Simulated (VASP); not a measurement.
# BiP (P6_3/mmc) in VASP: a series of runs, part 2 of 2

VASP 6.6.1.

**3. Relaxation of shape and atoms at fixed volume, PBE (26.14 Å³/atom)**

This run uses another cell than the first one, of 26.14 Å³/atom.

File INCAR:

```
PREC = Accurate
ENCUT = 600
EDIFF = 1E-6
ISMEAR = 0
SIGMA = 0.05
LREAL = False
LASPH = True
NELM = 100
ALGO = Normal
ISIF = 4
LWAVE = False
LCHARG = False
GGA = PE
IBRION = 2
NSW = 60
EDIFFG = -0.01
```

File KPOINTS:

```
regular mesh
0
Gamma
  10 10 6
```

File POSCAR:

```
BiP
1.0
    4.0767179548      0.0000000000      0.0000000000
   -2.0383589774      3.5305413129      0.0000000000
    0.0000000000      0.0000000000      7.2642726728
Bi P
2 2
Direct
    0.0000000000      0.0000000000      0.0000000000
    0.0000000000      0.0000000000      0.5000000000
    0.3333333333      0.6666666667      0.2500000000
    0.6666666667      0.3333333333      0.7500000000
```

Potentials or basis: VASP PAW PBE potentials, release 64 (Bi_d, P).

The run is started by

```sh
> cat potpaw_PBE.64/Bi_d/POTCAR potpaw_PBE.64/P/POTCAR > POTCAR
> mpirun -np 1 vasp_std > vasp.out
```

OUTCAR:

```text
PREC = Accurate
   ENCUT = 600
   EDIFF = 1E-6
   ISMEAR = 0
   LREAL = False
   LASPH = True
   NELM = 100
   ISIF = 4
   GGA = PE
   IBRION = 2
   NSW = 60
   EDIFFG = -0.01

 ion  position               nearest neighbor table
   1  0.000  0.000  0.000-   3 2.97   4 2.97   3 2.97   4 2.97   4 2.97   3 2.97   2 3.63   2 3.63

   2  0.000  0.000  0.500-   3 2.97   4 2.97   3 2.97   4 2.97   4 2.97   3 2.97   1 3.63   1 3.63

   3  0.333  0.667  0.250-   1 2.97   2 2.97   1 2.97   2 2.97   1 2.97   2 2.97
   4  0.667  0.333  0.750-   1 2.97   2 2.97   1 2.97   2 2.97   1 2.97   2 2.97

  LATTYP: Found a hexagonal cell.
 ALAT       =     4.0767179548
 C/A-ratio  =     1.7818923834

  Lattice vectors:

 A1 = (   4.0767179548,   0.0000000000,   0.0000000000)
 A2 = (  -2.0383589774,   3.5305413129,   0.0000000000)
[... 265 lines left out ...]
  ---------------------------------------------------
  free energy    TOTEN  =       -17.72243626 eV

  energy without entropy =      -17.72144114  energy(sigma->0) =      -17.72193870

 E-fermi :   6.6515     XC(G=0):  -9.9153

 val. band max:        6.6412153684   @ k =   0.1000  -0.0000   0.3333
 cond. band min:       6.6618189172   @ k =   0.4000  -0.0000   0.0000
 fundamental gap:      0.0206035488
 Fermi energy:         6.6514929457

 k-point     1 :       0.0000    0.0000    0.0000
  band No.  band energies     occupation
      1     -16.5000      2.00000
      2     -16.4494      2.00000
      3     -16.4494      2.00000
      4     -16.4436      2.00000
      5     -16.4436      2.00000
      6     -16.4404      2.00000
[... 637 lines left out ...]
     23       8.6958      0.00000
     24      10.2636      0.00000

 [... further k-points ...]

------------------------ aborting loop because EDIFF is reached ----------------------------------------

  FORCE on cell =-STRESS in cart. coord.  units (eV):
  Direction    XX          YY          ZZ          XY          YZ          ZX
  --------------------------------------------------------------------------------------
  -------------------------------------------------------------------------------------
  Total       -0.8199334     -0.8199334     -0.7848952      0.0000000     -0.0000000      0.0000000
  in kB      -12.5644961    -12.5644961    -12.0275772      0.0000000     -0.0000000      0.0000000
  external PRESSURE =     -12.3855231 kB  Pullay stress =       0.0000000 kB
[... 19 lines left out ...]
  FREE ENERGIE OF THE ION-ELECTRON SYSTEM (eV)
  ---------------------------------------------------
  free  energy   TOTEN  =       -17.7224362554 eV

  energy  without entropy=      -17.7214411403  energy(sigma->0) =      -17.72193870

 reached required accuracy - stopping structural energy minimisation
```

OSZICAR:

```text
N       E                     dE             d eps       ncg     rms          rms(c)
DAV:   1     0.397993781766E+03    0.39799E+03   -0.21733E+04  2688   0.200E+03
DAV:   2     0.201215345481E+02   -0.37787E+03   -0.37427E+03  2784   0.498E+02
[... 18 lines left out ...]
   2 F= -.17722383E+02 E0= -.17721896E+02  d E =-.421394E-03
       N       E                     dE             d eps       ncg     rms          rms(c)
DAV:   1    -0.177234109392E+02   -0.10273E-02   -0.47047E-02  2848   0.164E+00    0.154E-01
DAV:   2    -0.177227979053E+02    0.61303E-03   -0.17771E-03  3320   0.453E-01    0.981E-02
DAV:   3    -0.177224311278E+02    0.36678E-03   -0.87934E-04  3520   0.338E-01    0.103E-02
DAV:   4    -0.177224366240E+02   -0.54962E-05   -0.12302E-04  3176   0.106E-01    0.532E-03
DAV:   5    -0.177224362554E+02    0.36868E-06   -0.50943E-06  3280   0.255E-02
   3 F= -.17722436E+02 E0= -.17721939E+02  d E =-.474571E-03
```

CONTCAR:

```text
BiP
   1.00000000000000
     4.0849500817990219    0.0000000000000000    0.0000000000000000
    -2.0424750408995109    3.5376705440089906    0.0000000000000000
     0.0000000000000000    0.0000000000000000    7.2350237673721152
  Bi              P
     2     2
Direct
     0.0000000000000000    0.0000000000000000    0.0000000000000000
     0.0000000000000000    0.0000000000000000    0.5000000000000000
     0.3333333332999970    0.6666666667000030    0.2500000000000000
     0.6666666667000030    0.3333333332999970    0.7500000000000000

  0.00000000E+00  0.00000000E+00  0.00000000E+00
  0.00000000E+00  0.00000000E+00  0.00000000E+00
  0.00000000E+00  0.00000000E+00  0.00000000E+00
  0.00000000E+00  0.00000000E+00  0.00000000E+00
```

Run time: 2.2 min. Hardware: 1 thread of Intel Xeon 6975P-C (Granite Rapids), shared host; peak memory 0.36 GiB.

Results:

```
Free energy               : -17.7224 eV
Energy gained by relaxing : 0.1 meV/atom
Ionic steps               : 3
Pressure after relaxing   : -1.2 GPa
Band gap on the k mesh    : zero (bands 20 and 21 overlap by 0.87 eV)
```

Step by step:
```csv
step,energy change (eV),largest force (eV/Å),pressure (GPa),volume (Å³)
1,0.0000,0.0000,-1.32,104.55
2,-0.0004,0.0000,-1.28,104.55
3,-0.0005,0.0000,-1.24,104.55
```

Final structure:
```yaml
crystal:
  lattice:
    - [4.08495, 0.00000, 0.00000]
    - [-2.04248, 3.53767, 0.00000]
    - [0.00000, 0.00000, 7.23502]
  atoms:
    - { symbol: Bi, position: [0.00000, 0.00000, 0.00000] }
    - { symbol: Bi, position: [0.00000, 0.00000, 0.50000] }
    - { symbol: P, position: [0.33333, 0.66667, 0.25000] }
    - { symbol: P, position: [0.66667, 0.33333, 0.75000] }
```

Levels at points of the mesh, in eV from the Fermi level:
```
           k point  band 18  band 19  band 20  band 21  band 22  band 23
(0.00, 0.00, 0.00)    -0.51    -0.51    -0.05     0.72     1.73     1.73
(0.50, 0.00, 0.00)    -0.76    -0.73    -0.68    -0.13     0.23     1.54
(0.00, 0.00, 0.50)    -1.08    -1.08    -1.08     2.00     2.00     2.00
(0.50, 0.00, 0.50)    -2.79    -2.42    -2.42     1.87     1.87     2.88
```

Caveat: spin-orbit coupling is left out, which moves the levels of the heavy elements.

**4. Relaxation of shape and atoms at fixed volume, PBE (26.65 Å³/atom)**

This run uses another cell than the first one, of 26.65 Å³/atom.

File INCAR:

```
ALGO = Normal
EDIFF = 1E-7
EDIFFG = -0.01
ENCUT = 600
GGA = PE
IBRION = 2
ISIF = 4
ISMEAR = 0
LASPH = T
LCHARG = F
LREAL = F
LWAVE = F
NELM = 60
NSW = 60
PREC = Accurate
SIGMA = 0.05
```

File KPOINTS:

```
k-points
0
Gamma
  10 10 6
```

File POSCAR:

```
BiP
1.0
    4.1102594761      0.0000000000      0.0000000000
   -2.0551297380      3.5595891224      0.0000000000
    0.0000000000      0.0000000000      7.2863186265
Bi P
2 2
Direct
    0.0000000000      0.0000000000      0.0000000000
    0.0000000000      0.0000000000      0.5000000000
    0.3333333333      0.6666666667      0.2500000000
    0.6666666667      0.3333333333      0.7500000000
```

The run is started by

```sh
> cat potpaw_PBE.64/Bi_d/POTCAR potpaw_PBE.64/P/POTCAR > POTCAR
> mpirun -np 1 vasp_std > vasp.out
```

Run time: 2.7 min. Hardware: 1 thread of Intel Xeon 6975P-C (Granite Rapids), shared host; peak memory 0.36 GiB.

It converged, with:

```
Free energy               : -17.6995 eV
Energy gained by relaxing : 0.1 meV/atom
Ionic steps               : 3
Pressure after relaxing   : -2.4 GPa
Band gap on the k mesh    : zero (bands 20 and 21 overlap by 0.80 eV)
```

The path:
```tsv
step	energy change (eV)	largest force (eV/Å)	pressure (GPa)	volume (Å³)
1	0.0000	0.0000	-2.42	106.60
2	-0.0004	0.0000	-2.38	106.60
3	-0.0005	0.0000	-2.35	106.60
```

Final structure:
```
Bi P
1.0
     4.11751    0.00000    0.00000
    -2.05876    3.56587    0.00000
     0.00000    0.00000    7.26066
Bi P
2 2
Direct
  0.00000 0.00000 0.00000
  0.00000 0.00000 0.50000
  0.33333 0.66667 0.25000
  0.66667 0.33333 0.75000
```

Levels at points of the mesh, in eV from the Fermi level:
| k point | band 16 | band 17 | band 18 | band 19 | band 20 | band 21 | band 22 | band 23 | band 24 |
| --- | --- | --- | --- | --- | --- | --- | --- | --- | --- |
| (0.00, 0.00, 0.00) | -1.53 | -1.53 | -0.49 | -0.49 | -0.10 | 0.65 | 1.69 | 1.69 | 2.41 |
| (0.50, 0.00, 0.00) | -4.55 | -3.09 | -0.72 | -0.69 | -0.65 | -0.12 | 0.25 | 1.58 | 3.86 |
| (0.00, 0.00, 0.50) | -1.25 | -1.06 | -1.06 | -1.06 | -1.06 | 1.98 | 1.98 | 1.98 | 1.98 |
| (0.50, 0.00, 0.50) | -3.57 | -2.71 | -2.71 | -2.36 | -2.36 | 1.90 | 1.90 | 2.86 | 2.86 |

Caveat: spin-orbit coupling is left out, which moves the levels of the heavy elements.

**5. The runs side by side**

| cell | gap on the mesh (eV) | pressure (GPa) |
| --- | --- | --- |
| relaxed from a = 4.023, b = 4.023, c = 7.168 Å, angles 90.0, 90.0, 120.0°, 4 atoms | none | 1.3 |
| relaxed from a = 4.077, b = 4.077, c = 7.264 Å, angles 90.0, 90.0, 120.0°, 4 atoms | none | -1.2 |
| relaxed from a = 4.110, b = 4.110, c = 7.286 Å, angles 90.0, 90.0, 120.0°, 4 atoms | none | -2.4 |

Alike in all rows: task relaxation of shape and atoms at fixed volume; level PBE; potentials or basis VASP PAW PBE potentials, release 64 (Bi_d, P); no spin polarisation; k mesh 10 × 10 × 6; cutoff (eV) 600; smearing gaussian 0.05 eV.

Caveats: spin-orbit coupling is left out, which moves the levels of the heavy elements.

Total energies depend on the potentials used, so only differences within one code and one set of settings carry meaning.

The gap in the log of VASP goes by the Fermi energy; the results here count the filled bands.